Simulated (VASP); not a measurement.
Set up this calculation in VASP 6.6.1, as the native input.

- Task: single point
- Functional: HSE06
- Potentials or basis: VASP PAW PBE potentials, release 64 (Li_sv, F)
- Cutoff: 520 eV
- k mesh: 6 × 6 × 4
- Occupations: gaussian, width 0.01 eV
- Spin: no spin polarisation
- Dipole correction: no
- Grid for exact exchange (PRECFOCK): Normal
- Further INCAR settings: ALGO = Normal; EDIFF = 1e-06; NBANDS = 18
- Share of exact exchange: 0.25
- Screening parameter: 0.2079 1/Å

The system is LiF.

```
Li F
1.0
     3.08105    0.00000    0.00000
    -1.54053    2.66827    0.00000
     0.00000    0.00000    4.78523
Li F
2 2
Direct
  0.33333 0.66667 0.38244
  0.66667 0.33333 0.88244
  0.33333 0.66667 0.99256
  0.66667 0.33333 0.49256
```

These files were run (other wordings do the same):

POSCAR

```
LiF
1.0
    3.0810519475      0.0000000000      0.0000000000
   -1.5405259738      2.6682692570      0.0000000000
    0.0000000000      0.0000000000      4.7852337722
Li F
2 2
Direct
    0.3333333333      0.6666666667      0.3824388604
    0.6666666667      0.3333333333      0.8824388604
    0.3333333333      0.6666666667      0.9925591396
    0.6666666667      0.3333333333      0.4925591396
```

INCAR.step1

```
  PREC = Accurate
  ENCUT = 520
  EDIFF = 1E-5
  ISMEAR = 0
  SIGMA = 0.01
  LREAL = F
  LASPH = T
  NELM = 60
  ALGO = Normal
  ISIF = 2
  LWAVE = T
  GGA = PE
  NBANDS = 18
```

INCAR.step2

```
  PREC = Accurate
  ENCUT = 520
  EDIFF = 1E-6
  ISMEAR = 0
  SIGMA = 0.01
  LREAL = F
  LASPH = T
  NELM = 60
  ALGO = Normal
  ISIF = 2
  LWAVE = F
  LCHARG = T
  GGA = PE
  LHFCALC = T
  HFSCREEN = 0.2079
  PRECFOCK = Normal
  LELF = T
  LVHAR = T
  ISTART = 1
  NBANDS = 18
```

KPOINTS

```
Automatic mesh
0
Gamma
  6 6 4
```

Potentials or basis: VASP PAW PBE potentials, release 64 (Li_sv, F).

Run with:

```console
$ cat potpaw_PBE.64/Li_sv/POTCAR potpaw_PBE.64/F/POTCAR > POTCAR
$ cp INCAR.step1 INCAR
$ mpirun -np 1 vasp_std > vasp.out
$ cp INCAR.step2 INCAR
$ mpirun -np 1 vasp_std > vasp.out
```

It gave:

```
Largest force          : 0.004 eV/Å
Band gap on the k mesh : 10.00 eV
```

Caveat: the PAW data sets were made with another functional, which shifts forces and pressure a little.

Run time: 83 min on 1 thread of AMD EPYC 7R13 (shared host), peak memory 0.24 GiB.
